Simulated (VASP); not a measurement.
# Si in VASP: notebook

The runs below take Si through single point, relaxation of cell and atoms, with PBE.

All numbers are computed with VASP 6.6.1; they aren't measurements. Logs are shortened: lines on timing, memory, paths and dates and some standing lists are left out, and cuts for length are marked.

## Step 1: The cell of the first run

The structure is tetragonal, space group P4/mmm (No. 123). The conventional cell has a = 2.496 Å, b = 2.496 Å, c = 2.583 Å, α = 90.00°, β = 90.00°, γ = 90.00°. Si (site symmetry 4/mmm) has 6 Si at 2.50 to 2.58 Å within 3.3 Å.

The cell was generated, and may not be a known phase.

## Step 2: Single point, PBE

File INCAR:

```
SYSTEM = Si
ALGO = Normal ; EDIFF = 1E-6
ENCUT = 500 ; GGA = PE
GGA_COMPAT = .False. ; ISIF = 2
ISMEAR = 0 ; LASPH = .True.
LCHARG = .False. ; LREAL = .False.
LWAVE = .False. ; NBANDS = 8
NELM = 120 ; PREC = Accurate
SIGMA = 0.1
```

File KPOINTS:

```
k-points
0
Gamma
  8 6 6
  0 0 0
```

File POSCAR:

```
Si
1.0
    2.5830786794      0.0000000000      0.0000000000
    0.0000000000      2.4960920824      0.0000000000
    0.0000000000      0.0000000000      2.4959825215
Si
1
Direct
    0.5000000000      0.5000000000      0.0000000000
```

Potentials or basis: VASP PAW PBE potentials, release 64 (Si).

The run is started by

```console
> cat potpaw_PBE.64/Si/POTCAR > POTCAR
> mpirun -np 1 vasp_std > vasp.out
```

OUTCAR:

```text
SYSTEM = Si
   EDIFF = 1E-6
   ENCUT = 500
   GGA = PE
   ISIF = 2
   ISMEAR = 0
   LASPH = .True.
   LREAL = .False.
   NELM = 120
   PREC = Accurate

 ion  position               nearest neighbor table
   1  0.500  0.500  0.000-

  LATTYP: Found a simple orthorhombic cell.
 ALAT       =     2.4959825215
 B/A-ratio  =     1.0000438949
 C/A-ratio  =     1.0348945384

  Lattice vectors:

 A1 = (   0.0000000000,   0.0000000000,  -2.4959825215)
 A2 = (   0.0000000000,   2.4960920824,   0.0000000000)
 A3 = (   2.5830786794,   0.0000000000,   0.0000000000)

Analysis of symmetry for initial positions (statically):
=====================================================================
 Subroutine PRICEL returns:
 Original cell was already a primitive cell.

 Routine SETGRP: Setting up the symmetry group for a
 simple orthorhombic supercell.

 Subroutine GETGRP returns: Found  8 space group operations
 (whereof  8 operations were pure point group operations)
 out of a pool of  8 trial point group operations.

The static configuration has the point symmetry D_2h.

Analysis of symmetry for dynamics (positions and initial velocities):
=====================================================================
 Subroutine PRICEL returns:
 Original cell was already a primitive cell.

 Routine SETGRP: Setting up the symmetry group for a
 simple orthorhombic supercell.

 Subroutine GETGRP returns: Found  8 space group operations
 (whereof  8 operations were pure point group operations)
 out of a pool of  8 trial point group operations.

The dynamic configuration has the point symmetry D_2h.

 Subroutine INISYM returns: Found  8 space group operations
 (whereof  8 operations are pure point group operations),
 and found     1 'primitive' translations

----------------------------------------------------------------------------------------

                                     Primitive cell

  volume of cell :      16.0931

  direct lattice vectors                    reciprocal lattice vectors
     2.583078679  0.000000000  0.000000000     0.387134936  0.000000000  0.000000000
     0.000000000  2.496092082  0.000000000     0.000000000  0.400626246  0.000000000
     0.000000000  0.000000000  2.495982522     0.000000000  0.000000000  0.400643831

  length of vectors
     2.583078679  2.496092082  2.495982522     0.387134936  0.400626246  0.400643831

  position of ions in fractional coordinates (direct lattice)
     0.500000000  0.500000000  0.000000000

  ion indices of the primitive-cell ions
   primitive index   ion index
                 1           1

----------------------------------------------------------------------------------------

 KPOINTS: k-points

Automatic generation of k-mesh.
 Grid dimensions read from file:
 generate k-points for:    8    6    6

 Generating k-lattice:

  Cartesian coordinates                     Fractional coordinates (reciprocal lattice)
     0.048391867  0.000000000  0.000000000     0.125000000  0.000000000  0.000000000
     0.000000000  0.066771041  0.000000000     0.000000000  0.166666667  0.000000000
     0.000000000  0.000000000  0.066773972     0.000000000  0.000000000  0.166666667

  Length of vectors
     0.048391867  0.066771041  0.066773972

  Shift w.r.t. Gamma in fractional coordinates (k-lattice)
     0.000000000  0.000000000  0.000000000

 Subroutine IBZKPT returns following result:
 ===========================================

 Found     80 irreducible k-points:

 Following reciprocal coordinates:
            Coordinates               Weight
  0.000000  0.000000  0.000000      1.000000
  0.125000  0.000000  0.000000      2.000000
  0.250000  0.000000  0.000000      2.000000
  0.375000  0.000000  0.000000      2.000000
  0.500000  0.000000  0.000000      1.000000
  0.000000  0.166667  0.000000      2.000000
[... 16 lines left out ...]
  0.250000  0.000000  0.166667      4.000000
  0.375000  0.000000  0.166667      4.000000
 [... further k-points ...]
   k-points           NKPTS =     80   k-points in BZ     NKDIM =     80   number of bands    NBANDS=      8
   number of dos      NEDOS =    301   number of ions     NIONS =      1
   total plane-waves  NPLWV =   6480
   dimension x,y,z NGX =    20 NGY =   18 NGZ =   18
   dimension x,y,z NGXF=    40 NGYF=   36 NGZF=   36
   ions per type =               1
   NGX,Y,Z   is equivalent  to a cutoff of  12.87, 11.99, 11.99 a.u.
   NGXF,Y,Z  is equivalent  to a cutoff of  25.74, 23.98, 23.98 a.u.
 SYSTEM =  Si
   PREC   = accura    normal or accurate (medium, high low for compatibility)
   ISTART =      0    job   : 0-new  1-cont  2-samecut
   ICHARG =      2    charge: 1-file 2-atom 10-const
   ISPIN  =      1    spin polarized calculation?
   LNONCOLLINEAR =      F non collinear calculations
   LSORBIT =      F    spin-orbit coupling
   LASPH  =      T    aspherical Exc in radial PAW
   ENCUT  =  500.0 eV  36.75 Ry    6.06 a.u.   4.71  4.55  4.55*2*pi/ulx,y,z
   NELM   =    120;   NELMIN=  2; NELMDL= -5     # of ELM steps
   EDIFF  = 0.1E-05   stopping-criterion for ELM
   LREAL  =      F    real-space projection
   EDIFFG = 0.1E-04   stopping-criterion for IOM
   NSW    =      0    number of steps for IOM
   IBRION =     -1    ionic relax: 0-MD 1-quasi-New 2-CG
   NFREE  =      0    steps in history (QN), initial steepest desc. (CG)
   ISIF   =      2    stress and relaxation
   ISYM   =      2    0-nonsym 1-usesym 2-fastsym
   POTIM  = 0.5000    time-step for ionic-motion
   TEBEG  =    0.0;   TEEND  =   0.0 temperature during run
   PSTRESS=    0.0 pullay stress
   NELECT =       4.0000    total number of electrons
   NUPDOWN=      -1.0000    fix difference up-down
   EMIN   =  10.00;   EMAX   =-10.00  energy-range for DOS
   EFERMI =   0.00;   METHOD = LEGACY
   ISMEAR =     0;   SIGMA  =   0.10  broadening in eV -4-tet -1-fermi 0-gaus
   EFERMI_NEDOS =   21; number of points for ismear=-14 and -15
   IALGO  =     38    algorithm
   IMIX   =      4    mixing-type and parameters
     AMIX     =   0.40;   BMIX     =  1.00
     AMIX_MAG =   1.60;   BMIX_MAG =  1.00
  volume/ion in A,a.u.               =      16.09       108.60
  Fermi-wavevector in a.u.,A,eV,Ry     =   1.029315  1.945123 14.415224  1.059489
  Thomas-Fermi vector in A             =   2.163356
   LORBIT       =      0    0 simple, 1 ext, 2 COOP (PROOUT), +10 PAW based schemes
   GGA     = PE    functional components
   LHFCALC =     F    Hartree Fock is set to
   AEXX    =    0.0000 exact exchange contribution
   IVDW    =     0    specifies the selected vdW correction
   LEPSILON=     F    determine dielectric tensor
   LRPA    =     F    only Hartree local field effects (RPA)
 non-spin polarized calculation
 Gauss-broadening in eV      SIGMA  =   0.10
  energy-cutoff  :      500.00
  volume of cell :       16.09
 maximum number of plane-waves:       422
 NGX is ok and might be reduce to    20

 number of electron       3.9999999 magnetization

 Free energy of the ion-electron system (eV)
  ---------------------------------------------------
  ext. energy  EPLUGINS =         0.00000000
  ---------------------------------------------------
  free energy    TOTEN  =        -5.08152419 eV

  energy without entropy =       -5.08132281  energy(sigma->0) =       -5.08142350

 E-fermi :   8.3255     XC(G=0): -10.6414

 val. band max:        8.1449379119   @ k =   0.3750   0.0000   0.3333
 cond. band min:       8.5016828088   @ k =   0.0000   0.3333   0.3333
 fundamental gap:      0.3567448969
 Fermi energy:         8.3255286541

 k-point     1 :       0.0000    0.0000    0.0000
  band No.  band energies     occupation
      1      -4.9117      2.00000
      2      15.1017      0.00000
      3      15.5083      0.00000
      4      16.0106      0.00000
      5      16.5595      0.00000
      6      16.5614      0.00000
      7      24.1692      0.00000
      8      32.8416      0.00000

 k-point     2 :       0.1250    0.0000    0.0000
  band No.  band energies     occupation
      1      -4.5827      2.00000
      2      11.0350      0.00000
      3      16.2637      0.00000
      4      16.8285      0.00000
      5      16.8305      0.00000
      6      19.3470      0.00000
      7      25.1243      0.00000
      8      30.8819      0.00000

 k-point     3 :       0.2500    0.0000    0.0000
  band No.  band energies     occupation
      1      -3.6087      2.00000
      2       7.0996      2.00000
      3      16.9632      0.00000
      4      17.6147      0.00000
      5      17.6167      0.00000
      6      22.2403      0.00000
      7      27.6558      0.00000
      8      27.6574      0.00000

 k-point     4 :       0.3750    0.0000    0.0000
  band No.  band energies     occupation
      1      -2.0617      2.00000
      2       3.7357      2.00000
      3      17.8583      0.00000
      4      18.7941      0.00000
      5      18.7960      0.00000
      6      24.4157      0.00000
      7      24.8389      0.00000
      8      24.8406      0.00000

 k-point     5 :       0.5000    0.0000    0.0000
  band No.  band energies     occupation
      1      -0.7014      2.00000
      2       1.7645      2.00000
      3      18.3284      0.00000
      4      19.6249      0.00000
      5      19.6269      0.00000
      6      23.4463      0.00000
      7      23.4480      0.00000
      8      26.0077      0.00000
[... 177 lines left out ...]
 k-point    22 :       0.1250    0.0000    0.1667
  band No.  band energies     occupation
      1      -3.9491      2.00000
      2      10.4763      0.00000
      3      12.0616      0.00000
      4      17.3503      0.00000
      5      18.7726      0.00000
      6      22.3053      0.00000
      7      26.1688      0.00000
      8      28.0051      0.00000

 k-point    23 :       0.2500    0.0000    0.1667
  band No.  band energies     occupation
      1      -2.9772      2.00000
      2       7.6148      2.00000
      3      11.8587      0.00000
      4      18.1304      0.00000
      5      19.8530      0.00000
      6      23.2301      0.00000
      7      25.7565      0.00000
      8      28.1015      0.00000

 k-point    24 :       0.3750    0.0000    0.1667
  band No.  band energies     occupation
      1      -1.4324      2.00000
      2       4.3146      2.00000
      3      13.0417      0.00000
      4      19.2289      0.00000
      5      19.2979      0.00000
      6      22.1772      0.00000
      7      25.3275      0.00000
      8      27.4721      0.00000

 [... further k-points ...]

------------------------ aborting loop because EDIFF is reached ----------------------------------------

  FORCE on cell =-STRESS in cart. coord.  units (eV):
  Direction    XX          YY          ZZ          XY          YZ          ZX
  --------------------------------------------------------------------------------------
  -------------------------------------------------------------------------------------
  Total        0.0198627     -0.0252945     -0.0235820      0.0000000     -0.0000000      0.0000000
  in kB        1.9774656     -2.5182363     -2.3477460      0.0000000     -0.0000000      0.0000000
  external PRESSURE =      -0.9628389 kB  Pullay stress =       0.0000000 kB

 VOLUME and BASIS-vectors are now :
 -----------------------------------------------------------------------------
  energy-cutoff  :      500.00
  volume of cell :       16.09
      direct lattice vectors                 reciprocal lattice vectors
     2.583078679  0.000000000  0.000000000     0.387134936  0.000000000  0.000000000
     0.000000000  2.496092082  0.000000000     0.000000000  0.400626246  0.000000000
     0.000000000  0.000000000  2.495982522     0.000000000  0.000000000  0.400643831

 POSITION                                       TOTAL-FORCE (eV/Angst)
 -----------------------------------------------------------------------------------
      1.29154      1.24805      0.00000         0.000000      0.000000      0.000000
 -----------------------------------------------------------------------------------
    total drift:                                0.000000     -0.000000     -0.000000

  FREE ENERGIE OF THE ION-ELECTRON SYSTEM (eV)
  ---------------------------------------------------
  free  energy   TOTEN  =        -5.0815241866 eV

  energy  without entropy=       -5.0813228097  energy(sigma->0) =       -5.08142350
```

Wall time 7.3 s (1 thread of Intel Xeon 8481C, shared host); peak memory 0.11 GiB.

Results:

```yaml
Free_energy: -5.0815 eV
Pressure: -0.1 GPa
Band_gap_on_the_k_mesh: zero (bands 2 and 3 overlap by 9.51 eV)
```

Stress tensor (GPa, compression positive):
```
 0.20  0.00  0.00
 0.00 -0.25  0.00
 0.00  0.00 -0.23
```

Caveat: the k points lie up to 0.42 Å⁻¹ apart, too coarse for converged energies and pressures of a metal.

## Step 3: Relaxation of cell and atoms, PBE

File INCAR:

```
PREC = Accurate
ENCUT = 500
EDIFF = 1E-7
ISMEAR = 0
SIGMA = 0.1
LREAL = False
LASPH = True
NELM = 120
ALGO = Normal
ISIF = 3
LWAVE = False
LCHARG = False
GGA = PE
IBRION = 2
NSW = 100
EDIFFG = -0.01
GGA_COMPAT = False
NELMIN = 4
```

File KPOINTS:

```
Automatic mesh
0
Gamma
  22 22 22
```

File POSCAR:

```
Si
1.0
    2.4960373019      0.0000000000      0.0000000000
    0.0000000000      2.4960373019      0.0000000000
    0.0000000000      0.0000000000      2.5830786794
Si
1
Direct
    0.0000000000      0.0000000000      0.5000000000
```

Potentials or basis: VASP PAW PBE potentials, release 64 (Si).

The run is started by

```console
> cat potpaw_PBE.64/Si/POTCAR > POTCAR
> mpirun -np 1 vasp_std > vasp.out
```

It took 2.3 min on 1 thread of Intel Xeon 8481C, shared host; peak memory 0.18 GiB.

Results (log left out):

```
Free energy                           : -5.0733 eV
Relaxed volume                        : 16.23 Å³/atom
Relaxed cell                          : a = 2.531 Å, b = 2.531 Å, c = 2.533 Å, α = 90.00°, β = 90.00°, γ = 90.00°
Space group after relaxing (to 0.1 Å) : Pm-3m (No. 221)
Energy gained by relaxing             : 4.6 meV/atom
Ionic steps                           : 6
Pressure after relaxing               : 0.0 GPa
Band gap on the k mesh                : zero (bands 2 and 3 overlap by 10.30 eV)
```

The path:
| step | energy change (eV) | largest force (eV/Å) | pressure (GPa) | volume (Å³) |
| --- | --- | --- | --- | --- |
| 1 | 0.0000 | 0.0000 | 1.09 | 16.09 |
| 2 | -0.0038 | 0.0000 | -0.65 | 16.35 |
| 3 | -0.0038 | 0.0000 | -0.85 | 16.38 |
| 4 | -0.0045 | 0.0000 | 0.08 | 16.22 |
| 5 | -0.0045 | 0.0000 | 0.11 | 16.21 |
| 6 | -0.0046 | 0.0000 | 0.02 | 16.23 |

Final structure:
```cif
data_structure
_symmetry_space_group_name_H-M 'P 1'
_symmetry_Int_Tables_number 1
_cell_length_a 2.5312
_cell_length_b 2.5312
_cell_length_c 2.5330
_cell_angle_alpha 90.000
_cell_angle_beta 90.000
_cell_angle_gamma 90.000
_cell_volume 16.23
loop_
_atom_site_label
_atom_site_type_symbol
_atom_site_fract_x
_atom_site_fract_y
_atom_site_fract_z
_atom_site_occupancy
Si1 Si 0.00000 0.00000 0.50000 1
```

Levels at points of the mesh, in eV from the Fermi level:
```
           k point  band 1  band 2  band 3  band 4  band 5  band 6
(0.00, 0.00, 0.00)  -13.22    7.39    7.40    7.61    7.64    7.64
(0.50, 0.00, 0.00)   -8.63   -6.55   10.02   10.98   11.01   14.51
(0.50, 0.50, 0.00)   -3.52   -2.91   -2.91    1.46   14.24   17.13
(0.00, 0.00, 0.50)   -8.65   -6.55   10.01   11.00   11.00   14.54
(0.50, 0.00, 0.50)   -3.53   -2.92   -2.91    1.46   14.26   17.14
(0.50, 0.50, 0.50)    0.50    0.50    0.51    3.47    5.09    5.10
```

(Part 1 of 2 ends here.)

The gap in the log of VASP goes by the Fermi energy; the results here count the filled bands.